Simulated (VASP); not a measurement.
A run of VASP 6.6.1 is set up as follows.

File INCAR:

```
SYSTEM = SnO
PREC = Accurate ; ENCUT = 1000
EDIFF = 1E-6 ; ISMEAR = 0
SIGMA = 0.05 ; LREAL = .FALSE.
LASPH = .TRUE. ; NELM = 120
ALGO = Normal ; ISIF = 2
LWAVE = .FALSE. ; LCHARG = .TRUE.
LDIPOL = .TRUE. ; IDIPOL = 3
DIPOL = 0.5 0.5 0.399 ; GGA = PE
IVDW = 12 ; LELF = .TRUE.
LVHAR = .TRUE. ; LVACPOTAV = .TRUE.
NBANDS = 50 ; GGA_COMPAT = .FALSE.
NELMDL = -8
```

Contents of KPOINTS:

```
Automatic mesh
0
G
  7 7 1
  0 0 0
```

File POSCAR:

```
SnO
1.0
    3.8201630918      0.0000000000      0.0000000000
    0.0000000000      3.8201630918      0.0000000000
    0.0000000000      0.0000000000     22.2260821141
Sn O
4 4
Direct
    0.7500000000      0.2500000000      0.2024648328
    0.2500000000      0.7500000000      0.3087832134
    0.2500000000      1.1250000000      0.4887519537
   -0.2500000000      1.6250000000      0.5950703343
    0.2500000000      0.2500000000      0.2556240231
    0.7500000000      0.7500000000      0.2556240231
   -0.2500000000      1.1250000000      0.5419111440
    0.2500000000      1.6250000000      0.5419111440
```

Potentials or basis: VASP PAW PBE potentials, release 64 (Sn_d, O_h).

Launch:

```bash
$ cat potpaw_PBE.64/Sn_d/POTCAR potpaw_PBE.64/O_h/POTCAR > POTCAR
$ mpirun -np 1 vasp_std > vasp.out
```

Question: What does it give for the dispersion energy per atom?

Answer: -0.157 eV.

Question: Predict the band gap on the k mesh.

Answer: 2.31 eV (least direct gap 2.52 eV).

Question: Predict the largest force.

Answer: 0.095 eV/Å.

Forces in eV/Å, atoms in the order of the input:
```
Sn   0.000 -0.005 -0.072
Sn   0.000 -0.032  0.089
Sn   0.000  0.032 -0.089
Sn   0.000  0.005  0.072
O    0.000 -0.026  0.005
O    0.000  0.010  0.007
O    0.000 -0.010 -0.007
O    0.000  0.026 -0.005
```

Caveat: the cell differs from its parent crystal (layers slid over each other); spin-orbit coupling is left out, which moves the levels of the heavy elements.

Time and hardware: the PBE+D3(BJ) single point behind this (8 atoms in its input) took 23 min (wall time) on one MPI rank of Intel Xeon Platinum 8559C (Emerald Rapids). The host was shared, so the time is rough.
